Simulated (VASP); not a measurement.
Input of a VASP 6.6.1 run:

The input INCAR:

```
SYSTEM = V
PREC = Accurate
ENCUT = 520
EDIFF = 1E-6
ISMEAR = -1
SIGMA = 0.24
LREAL = Auto
LASPH = .True.
NELM = 100
ALGO = Normal
ISIF = 2
LWAVE = .False.
LCHARG = .False.
GGA = PE
IVDW = 12
NBANDS = 118
```

Contents of KPOINTS:

```
Automatic mesh
0
Gamma
  2 2 2
  0 0 0
```

POSCAR

```
V
1.0
    6.0400000000      0.0000000000      0.0000000000
    0.0000000000      6.0400000000      0.0000000000
    0.0000000000      0.0000000000      6.0400000000
V
16
Direct
   -0.0812748344     -0.0126986755     -0.0272847682
    0.4172185430     -0.0401821192      0.0600000000
   -0.0403145695      0.4560927152     -0.0316225166
    0.0000827815      0.0194039735      0.5012913907
    0.1714569536      0.2248509934      0.3017549669
    0.4144867550      0.4919205298     -0.0053973510
    0.4800993377     -0.0166059603      0.5445364238
    0.6642549669      0.2189072848      0.1992880795
   -0.0280629139      0.4845033113      0.4711754967
    0.1932615894      0.7460596026      0.2729801325
    0.2520364238      0.2113079470      0.7554635762
    0.4885099338      0.4854801325      0.5078642384
    0.7294701987      0.7552152318      0.2068874172
    0.6754139073      0.2012913907      0.7347185430
    0.2253311258      0.7260596026      0.7661754967
    0.6907284768      0.7474503311      0.7441225166
```

Potentials or basis: VASP PAW PBE potentials, release 64 (V_sv).

Command:

```bash
$ cat potpaw_PBE.64/V_sv/POTCAR > POTCAR
$ mpirun -np 1 vasp_std > vasp.out
```

Estimate the dispersion energy per atom.

-0.664 eV.

Predict the largest force.

4.087 eV/Å.

What does it give for the pressure?

-3.3 GPa.

Stress tensor (GPa, compression positive):
```
-3.70  0.04  0.16
 0.04 -0.86 -0.18
 0.16 -0.18 -5.48
```

Caveat: the k points lie up to 0.52 Å⁻¹ apart, too coarse for converged energies and pressures of a metal; atoms lie so close that the PAW spheres overlap strongly, which falsifies energies and pressures; forces of over 1 eV/Å act on the atoms, so gaps and moduli don't describe the material at rest.

The PBE+D3(BJ) single point behind this (16 atoms in its input) took 8.1 min on one MPI rank of Intel Xeon 6975P-C (Granite Rapids). The host was shared with other jobs.
